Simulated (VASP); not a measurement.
Crystal: LiNO3.

```
CELL_PARAMETERS angstrom
2.32750 1.34378 4.94517
-2.32750 1.34378 4.94517
0.00000 -2.68757 4.94517
ATOMIC_POSITIONS crystal
Li 0.00000 0.00000 0.00000
Li 0.50000 0.50000 0.50000
N 0.25000 0.25000 0.25000
N 0.75000 0.75000 0.75000
O 0.52023 0.97977 0.25000
O 0.25000 0.52023 0.97977
O 0.97977 0.25000 0.52023
O 0.47977 0.02023 0.75000
O 0.75000 0.47977 0.02023
O 0.02023 0.75000 0.47977
```

| Item | Value |
| --- | --- |
| Program | VASP 6.6.1 |
| Task | relaxation of cell and atoms |
| Functional | BLYP |
| Dispersion | D3(BJ) |
| Potentials or basis | VASP PAW PBE potentials, release 64 (Li_sv, N, O) |
| Cutoff | 600 eV |
| k mesh | 6 × 6 × 6 |
| Occupations | gaussian, width 0.02 eV |
| Spin | no spin polarisation |

At the start: pressure 4.2 GPa; volume 9.28 Å³/atom.

How do energy, volume and symmetry change on relaxing?

Over 9 steps the energy falls by 3.8 meV/atom and the volume is 9.42 Å³/atom (+1.5 %); space group R-3c (No. 167, to 0.1 Å) before and after.

The path:
| step | energy change (eV) | largest force (eV/Å) | pressure (GPa) | volume (Å³) |
| --- | --- | --- | --- | --- |
| 1 | 0.0000 | 0.8835 | 4.18 | 92.80 |
| 2 | 0.3806 | 2.5652 | -10.88 | 96.08 |
| 3 | -0.0373 | 0.0557 | 0.14 | 93.51 |
| 4 | -0.0374 | 0.0235 | 0.28 | 93.48 |
| 5 | -0.0374 | 0.0070 | 0.35 | 93.47 |
| 6 | -0.0378 | 0.0023 | 0.26 | 93.67 |
| 7 | -0.0383 | 0.0095 | 0.04 | 94.18 |
| 8 | -0.0382 | 0.0388 | -0.16 | 94.21 |
| 9 | -0.0383 | 0.0000 | 0.00 | 94.19 |

Final structure:
```
Li N O
1.0
     2.34098    1.35156    4.96142
    -2.34098    1.35156    4.96142
     0.00000   -2.70313    4.96142
Li N O
2 2 6
Cartesian
  0.0000 0.0000 0.0000
  0.0000 0.0000 7.4421
  0.0000 0.0000 3.7211
  0.0000 0.0000 11.1632
  -1.0690 1.3516 8.6825
  -0.6360 -1.6016 8.6825
  1.7050 0.2500 8.6825
  1.0690 -1.3516 6.2018
  0.6360 1.6016 6.2018
  -1.7050 -0.2500 6.2018
```

Caveat: the cutoff is under 1.25 times the usual one of these potentials, so pressure, stress and relaxed cells hold a basis-set (Pulay) error; the standard files for N, O and F lose accuracy on very short bonds; the PAW data sets were made with another functional, which shifts forces and pressure a little.

Timing: the BLYP+D3(BJ) cell relaxation behind this (10 atoms in its input) took 16 min of wall time on one MPI rank of AMD EPYC 9R45 (Zen 5). Launch command: `mpirun -np 1 vasp_std > vasp.out`. The host was shared with other jobs, which can slow a run.
